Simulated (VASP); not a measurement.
# WF2: single point with PBEsol+U

Crystal: WF2.

```
CELL_PARAMETERS angstrom
2.75323 0.00000 0.00000
-1.37661 2.38436 0.00000
0.00000 0.00000 6.16176
ATOMIC_POSITIONS crystal
W 0.00000 0.00000 0.00000
F 0.33333 0.66667 0.24472
F 0.66667 0.33333 0.75528
```

```json
{"Program": "VASP 6.6.1", "Task": "single point", "Functional": "PBEsol", "Potentials or basis": "VASP PAW PBE potentials, release 64 (W_sv, F)", "Cutoff": "600 eV", "k mesh": "18 × 18 × 8", "Occupations": "gaussian, width 0.05 eV", "Spin": "collinear spin", "Starting moments": "[2.5, 0.0, 0.0] μB", "Hubbard terms": "W d U = 2.0 eV"}
```

| Property | Result |
| --- | --- |
| Pressure | 3.0 GPa |
| Largest force | 0.296 eV/Å |
| Band gap on the k mesh | zero (filled and empty bands overlap) |
| Net moment | 0.00 μB per cell |
| Valence electrons inside the program's atomic spheres | W 11.97; F 6.05 |

Forces in eV/Å, atoms in the order of the input:
```
W    0.000  0.000  0.000
F    0.000  0.000  0.296
F    0.000  0.000 -0.296
```

Stress tensor (GPa, compression positive):
```
2.93 0.00 0.00
0.00 2.93 0.00
0.00 0.00 3.18
```

Levels at points of the mesh, in eV from the Fermi level:
Spin up:
```
           k point  band 10  band 11  band 12  band 13  band 14  band 15  band 16  band 17  band 18  band 19
(0.00, 0.00, 0.00)    -8.08    -7.35    -7.35    -4.79    -1.79    -1.79    -0.43     1.75     1.75     4.89
(0.50, 0.00, 0.00)    -8.52    -8.31    -7.79    -5.26     0.74     1.30     1.68     3.83     4.23     9.55
(0.00, 0.00, 0.50)    -8.08    -7.35    -7.35    -4.58    -1.79    -1.79    -0.02     1.76     1.76     3.31
(0.50, 0.00, 0.50)    -8.54    -8.20    -7.77    -5.29     0.75     1.26     1.67     3.83     4.22     9.16
```
Spin down:
| k point | band 12 | band 13 | band 14 | band 15 | band 16 | band 17 |
| --- | --- | --- | --- | --- | --- | --- |
| (0.00, 0.00, 0.00) | -7.35 | -4.79 | -1.79 | -1.79 | -0.44 | 1.75 |
| (0.50, 0.00, 0.00) | -7.79 | -5.26 | 0.74 | 1.30 | 1.68 | 3.83 |
| (0.00, 0.00, 0.50) | -7.35 | -4.58 | -1.79 | -1.79 | -0.02 | 1.76 |
| (0.50, 0.00, 0.50) | -7.77 | -5.29 | 0.75 | 1.26 | 1.67 | 3.83 |

Eigenvalues of the final occupation matrices:
```csv
site,spin,trace,eigenvalues
site 1 d,1,1.75,0.14 0.14 0.43 0.52 0.52
site 1 d,2,1.75,0.14 0.14 0.43 0.52 0.52
```

It took 13 min on 1 thread of Intel Xeon 8259CL, with other jobs on the host, peak memory 0.56 GiB.

Caveat: the cell stands under pressure; the PAW data sets were made with another functional, which shifts forces and pressure a little; spin-orbit coupling is left out, which moves the levels of the heavy elements.
